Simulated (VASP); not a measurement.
# In4Cu4Se5S3 (P1) in VASP: notebook

The runs below take In4Cu4Se5S3 through single point, with PBEsol.

Everything below comes from runs of VASP 6.6.1. Logs are shortened: lines on timing, memory, paths and dates and some standing lists are left out, and cuts for length are marked.

### Step 1. The cell of the first run

The typed cell holds 16 atoms: a = 5.656 Å, b = 5.656 Å, c = 11.386 Å, α = 90.00°, β = 90.00°, γ = 90.00°.

### Step 2. Single point, PBEsol

INCAR reads:

```
PREC = Accurate ; ENCUT = 600
EDIFF = 1E-6 ; ISMEAR = -1
SIGMA = 0.05 ; LREAL = False
LASPH = True ; NELM = 120
ALGO = Normal ; ISIF = 2
LWAVE = False ; LCHARG = True
GGA = PS ; LELF = True
LVHAR = True ; NBANDS = 86
NELECT = 142.0 ; ISYM = 0
GGA_COMPAT = False
```

KPOINTS reads:

```
Automatic mesh
0
Gamma
  1 1 1
  0.25 0.25 0.25
```

POSCAR reads:

```
In4Cu4Se5S3
1.0
    5.6562920000     -0.0000860000      0.0000120000
   -0.0000860000      5.6562920000      0.0000120000
    0.0000240000      0.0000240000     11.3858950000
Cu In S Se
4 4 3 5
Direct
    0.0141460000      0.0266450000      0.0007540000
    0.0035410000      0.4925910000      0.2505100000
    0.4894740000      0.0047620000      0.7511010000
    0.4947340000      0.5039200000      0.4957460000
    0.0009510000      0.9949980000      0.4935840000
    0.5141450000      0.9893090000      0.2522890000
    0.5301170000      0.5093460000      0.9968890000
    0.9963730000      0.5053590000      0.7510290000
    0.1915760000      0.2622400000      0.1338250000
    0.2784430000      0.2347770000      0.6255310000
    0.7571590000      0.2187440000      0.8839750000
    0.7803930000      0.7198770000      0.1289940000
    0.7508840000      0.3095440000      0.3861040000
    0.2518420000      0.6900280000      0.3782360000
    0.7074380000      0.7351310000      0.6172060000
    0.2579800000      0.7963130000      0.8692250000
```

Potentials or basis: VASP PAW PBE potentials, release 64 (Cu, In_d, S, Se).

Command:

```bash
> cat potpaw_PBE.64/Cu/POTCAR potpaw_PBE.64/In_d/POTCAR potpaw_PBE.64/S/POTCAR potpaw_PBE.64/Se/POTCAR > POTCAR
> mpirun -np 1 vasp_std > vasp.out
```

OUTCAR:

```text
PREC = Accurate
   ENCUT = 600
   EDIFF = 1E-6
   ISMEAR = -1
   LREAL = False
   LASPH = True
   NELM = 120
   ISIF = 2
   GGA = PS
   NELECT = 142.0
   ISYM = 0

 ion  position               nearest neighbor table
   1  0.014  0.027  0.001-  11 2.25   9 2.25  16 2.42  12 2.63
   2  0.004  0.493  0.251-   9 2.14  12 2.27  14 2.31  13 2.34
   3  0.489  0.005  0.751-  16 2.22  10 2.27  11 2.46  15 2.48
   4  0.495  0.504  0.496-  14 2.19  13 2.21  15 2.25  10 2.45
   5  0.001  0.995  0.494-  10 2.56  13 2.58  14 2.59  15 2.63   6 3.89   6 4.00
   6  0.514  0.989  0.252-  12 2.56  14 2.67  13 2.72   9 2.74   5 3.89   7 3.98   5 4.00
   7  0.530  0.509  0.997-  12 2.38  11 2.45  16 2.67   9 2.84   8 3.85   6 3.98
   8  0.996  0.505  0.751-  15 2.58  16 2.59  11 2.60  10 2.63   7 3.85
   9  0.192  0.262  0.134-   2 2.14   1 2.25   6 2.74   7 2.84
  10  0.278  0.235  0.626-   3 2.27   4 2.45   5 2.56   8 2.63
  11  0.757  0.219  0.884-   1 2.25   7 2.45   3 2.46   8 2.60
  12  0.780  0.720  0.129-   2 2.27   7 2.38   6 2.56   1 2.63
  13  0.751  0.310  0.386-   4 2.21   2 2.34   5 2.58   6 2.72
  14  0.252  0.690  0.378-   4 2.19   2 2.31   5 2.59   6 2.67
  15  0.707  0.735  0.617-   4 2.25   3 2.48   8 2.58   5 2.63
  16  0.258  0.796  0.869-   3 2.22   1 2.42   8 2.59   7 2.67

IMPORTANT INFORMATION: All symmetrisations will be switched off!
NOSYMM: (Re-)initialisation of all symmetry stuff for point group C_1.

----------------------------------------------------------------------------------------

                                     Primitive cell

  volume of cell :     364.2762

  direct lattice vectors                    reciprocal lattice vectors
     5.656292000 -0.000086000  0.000012000     0.176794267  0.000002688 -0.000000373
    -0.000086000  5.656292000  0.000012000     0.000002688  0.176794267 -0.000000373
     0.000024000  0.000024000 11.385895000    -0.000000186 -0.000000186  0.087827966

  length of vectors
     5.656292001  5.656292001 11.385895000     0.176794267  0.176794267  0.087827966

  position of ions in fractional coordinates (direct lattice)
     0.014146000  0.026645000  0.000754000
     0.003541000  0.492591000  0.250510000
     0.489474000  0.004762000  0.751101000
     0.494734000  0.503920000  0.495746000
     0.000951000  0.994998000  0.493584000
     0.514145000  0.989309000  0.252289000
[... 8 lines left out ...]
     0.707438000  0.735131000  0.617206000
     0.257980000  0.796313000  0.869225000

  ion indices of the primitive-cell ions
   primitive index   ion index
                 1           1
                 2           2
                 3           3
                 4           4
                 5           5
                 6           6
[... 8 lines left out ...]
                15          15
                16          16
[... 64 lines left out ...]
   ISMEAR =    -1;   SIGMA  =   0.05  broadening in eV -4-tet -1-fermi 0-gaus
   EFERMI_NEDOS =   21; number of points for ismear=-14 and -15
   IALGO  =     38    algorithm
   IMIX   =      4    mixing-type and parameters
     AMIX     =   0.40;   BMIX     =  1.00
     AMIX_MAG =   1.60;   BMIX_MAG =  1.00
  volume/ion in A,a.u.               =      22.77       153.64
  Fermi-wavevector in a.u.,A,eV,Ry     =   1.195898  2.259919 19.458660  1.430171
  Thomas-Fermi vector in A             =   2.331852
   LORBIT       =      0    0 simple, 1 ext, 2 COOP (PROOUT), +10 PAW based schemes
   GGA     = PS    functional components
   LHFCALC =     F    Hartree Fock is set to
   AEXX    =    0.0000 exact exchange contribution
   IVDW    =     0    specifies the selected vdW correction
   LEPSILON=     F    determine dielectric tensor
   LRPA    =     F    only Hartree local field effects (RPA)
 non-spin polarized calculation
  energy-cutoff  :      600.00
  volume of cell :      364.28
 maximum number of plane-waves:     12142
 NGX is ok and might be reduce to    48

 number of electron     141.9999994 magnetization

 Free energy of the ion-electron system (eV)
  ---------------------------------------------------
  ext. energy  EPLUGINS =         0.00000000
  ---------------------------------------------------
  free energy    TOTEN  =       -75.58867503 eV

  energy without entropy =      -75.52946495  energy(sigma->0) =      -75.55906999

 E-fermi :   4.1775     XC(G=0):  -9.6234

 val. band max:        4.0495479123   @ k =  -0.2500  -0.2500   0.2500
 cond. band min:       4.2824444325   @ k =   0.2500   0.2500   0.2500
 fundamental gap:      0.2328965202
 Fermi energy:         4.1775222297

 k-point     1 :       0.2500    0.2500    0.2500
  band No.  band energies     occupation
      1     -10.6685      2.00000
      2     -10.4202      2.00000
      3     -10.3534      2.00000
      4     -10.3433      2.00000
      5     -10.2924      2.00000
      6     -10.2332      2.00000
[... 75 lines left out ...]
     82       8.5908      0.00000
     83       8.9920      0.00000

 k-point     2 :      -0.2500   -0.2500    0.2500
  band No.  band energies     occupation
      1     -10.6686      2.00000
      2     -10.4197      2.00000
      3     -10.3620      2.00000
      4     -10.3330      2.00000
      5     -10.2918      2.00000
      6     -10.2376      2.00000
[... 75 lines left out ...]
     82       8.6739      0.00000
     83       9.0120      0.00000
 [bands above 83 left out]

------------------------ aborting loop because EDIFF is reached ----------------------------------------

  FORCE on cell =-STRESS in cart. coord.  units (eV):
  Direction    XX          YY          ZZ          XY          YZ          ZX
  --------------------------------------------------------------------------------------
  -------------------------------------------------------------------------------------
  Total      -17.2100542    -18.5646157    -13.9276876     -5.7874797      2.1382734      2.5308921
  in kB      -75.6940952    -81.6517936    -61.2574312    -25.4547742      9.4046577     11.1314924
  external PRESSURE =     -72.8677733 kB  Pullay stress =       0.0000000 kB

 VOLUME and BASIS-vectors are now :
 -----------------------------------------------------------------------------
  energy-cutoff  :      600.00
  volume of cell :      364.28
      direct lattice vectors                 reciprocal lattice vectors
     5.656292000 -0.000086000  0.000012000     0.176794267  0.000002688 -0.000000373
    -0.000086000  5.656292000  0.000012000     0.000002688  0.176794267 -0.000000373
     0.000024000  0.000024000 11.385895000    -0.000000186 -0.000000186  0.087827966

 POSITION                                       TOTAL-FORCE (eV/Angst)
 -----------------------------------------------------------------------------------
      0.08001      0.15071      0.00859        -0.046163      0.059546      0.531983
      0.01999      2.78624      2.85229         0.089524     -0.237406      0.506347
      2.76863      0.02691      8.55196         0.747565      0.746646     -0.426711
      2.79833      2.85029      5.64452        -0.572804     -0.890031      1.747626
      0.00531      5.62801      5.61991         0.293915      0.248944      1.148620
      2.90808      5.59578      2.87255        -0.856308      0.849493      0.465868
[... 8 lines left out ...]
      4.00143      4.15807      7.02746         0.170053      0.601475      0.600877
      1.45916      4.50418      9.89692        -0.147883     -0.508645      0.782878
 -----------------------------------------------------------------------------------
    total drift:                                0.000057      0.000695      0.001784

  FREE ENERGIE OF THE ION-ELECTRON SYSTEM (eV)
  ---------------------------------------------------
  free  energy   TOTEN  =       -75.5886750309 eV

  energy  without entropy=      -75.5294649532  energy(sigma->0) =      -75.55906999
```

OSZICAR:

```text
N       E                     dE             d eps       ncg     rms          rms(c)
DAV:   1     0.165172578045E+04    0.16517E+04   -0.64459E+04   344   0.216E+03
DAV:   2     0.265883025973E+03   -0.13858E+04   -0.13405E+04   344   0.562E+02
DAV:   3    -0.439295055529E+02   -0.30981E+03   -0.29421E+03   392   0.264E+02
[... 14 lines left out ...]
DAV:  18    -0.755886855353E+02    0.24796E-03   -0.48931E-04   568   0.415E-01    0.710E-02
DAV:  19    -0.755886860670E+02   -0.53173E-06   -0.20028E-04   480   0.106E-01    0.407E-02
DAV:  20    -0.755886775142E+02    0.85528E-05   -0.48691E-05   424   0.115E-01    0.281E-02
DAV:  21    -0.755886751171E+02    0.23971E-05   -0.24041E-05   448   0.866E-02    0.714E-03
DAV:  22    -0.755886750309E+02    0.86249E-07   -0.45515E-06   304   0.226E-02
   1 F= -.75588675E+02 E0= -.75559070E+02  d E =-.592101E-01
```

Run time: 4.7 min. Hardware: 1 thread of Intel Xeon 8481C, shared host; peak memory 0.56 GiB.

What came out:

```
Free energy   : -75.5887 eV
Largest force : 2.508 eV/Å
```

Forces on the atoms (eV/Å):
```
Cu  -0.046  0.060  0.532
Cu   0.090 -0.237  0.506
Cu   0.748  0.747 -0.427
Cu  -0.573 -0.890  1.748
In   0.294  0.249  1.149
In  -0.856  0.849  0.466
In  -2.155 -1.185 -0.311
In   0.217 -0.889  0.306
S    1.571 -1.239 -1.097
S   -0.074  0.665 -0.359
S   -0.283 -0.311 -1.199
Se   1.249  2.175  0.025
Se   0.787 -1.201 -1.454
Se  -0.991  1.116 -1.268
Se   0.170  0.601  0.601
Se  -0.148 -0.509  0.783
```

Levels at points of the mesh, in eV from the Fermi level:
```csv
k point,band 68,band 69,band 70,band 71,band 72,band 73,band 74,band 75
"(0.25, 0.25, 0.25)",-0.86,-0.31,-0.21,-0.14,0.10,1.62,1.80,2.10
```

Caveat: the k points lie up to 0.56 Å⁻¹ apart; the cell carries a net charge on a neutralising background, which shifts energy and pressure; the cell is charged against a uniform background, so pressure and absolute levels hang on convention; the PAW data sets were made with another functional, which shifts forces and pressure a little; spin-orbit coupling is left out, which moves the levels of the heavy elements.

### Step 3. Single point, PBEsol

INCAR reads:

```
PREC = Accurate
ENCUT = 600
EDIFF = 1E-6
ISMEAR = 0
SIGMA = 0.01
LREAL = False
LASPH = True
NELM = 120
ALGO = Normal
ISIF = 2
LWAVE = False
LCHARG = False
GGA = PS
ISYM = 0
NBANDS = 86
GGA_COMPAT = False
```

KPOINTS is that of step 2.

POSCAR is that of step 2.

Potentials or basis: VASP PAW PBE potentials, release 64 (Cu, In_d, S, Se).

Command:

```bash
> cat potpaw_PBE.64/Cu/POTCAR potpaw_PBE.64/In_d/POTCAR potpaw_PBE.64/S/POTCAR potpaw_PBE.64/Se/POTCAR > POTCAR
> mpirun -np 1 vasp_std > vasp.out
```

Wall time 8.6 min (1 thread of Intel Xeon 8481C, shared host); peak memory 0.56 GiB.

The run converged. Its results:

| Property | Result |
| --- | --- |
| Free energy | -66.6221 eV |
| Pressure | 2.0 GPa |
| Largest force | 2.662 eV/Å |
| Band gap on the k mesh | 1.11 eV (least direct gap 1.14 eV) |

Forces in eV/Å, atoms in the order of the input:
```
Cu  -0.075 -0.059  0.529
Cu   0.040 -0.234  0.582
Cu   0.858  0.768 -0.358
Cu  -0.607 -0.937  1.669
In   0.295  0.201  0.878
In  -0.923  0.973  0.293
In  -2.255 -1.191 -0.419
In   0.242 -0.866  0.108
S    2.057 -1.336 -1.035
S   -0.345  0.743 -0.226
S   -0.358 -0.101 -1.156
Se   1.037  2.212  0.051
Se   0.848 -1.553 -1.398
Se  -1.028  1.403 -1.120
Se   0.412  0.686  0.744
Se  -0.198 -0.707  0.857
```

Stress tensor (GPa, compression positive):
```
 2.26 -3.80  0.92
-3.80  1.58  1.14
 0.92  1.14  2.22
```

Levels at points of the mesh, in eV from the valence-band top:
| k point | band 68 | band 69 | band 70 | band 71 | band 72 | band 73 | band 74 | band 75 | band 76 | band 77 |
| --- | --- | --- | --- | --- | --- | --- | --- | --- | --- | --- |
| (0.25, 0.25, 0.25) | -1.01 | -0.48 | -0.46 | -0.39 | -0.04 | 1.11 | 1.29 | 1.60 | 1.85 | 2.62 |

Caveat: the k points lie up to 0.56 Å⁻¹ apart; the PAW data sets were made with another functional, which shifts forces and pressure a little; spin-orbit coupling is left out, which moves the levels of the heavy elements; a shifted mesh leaves out Γ, where band edges can lie. A k mesh can miss the band edges.
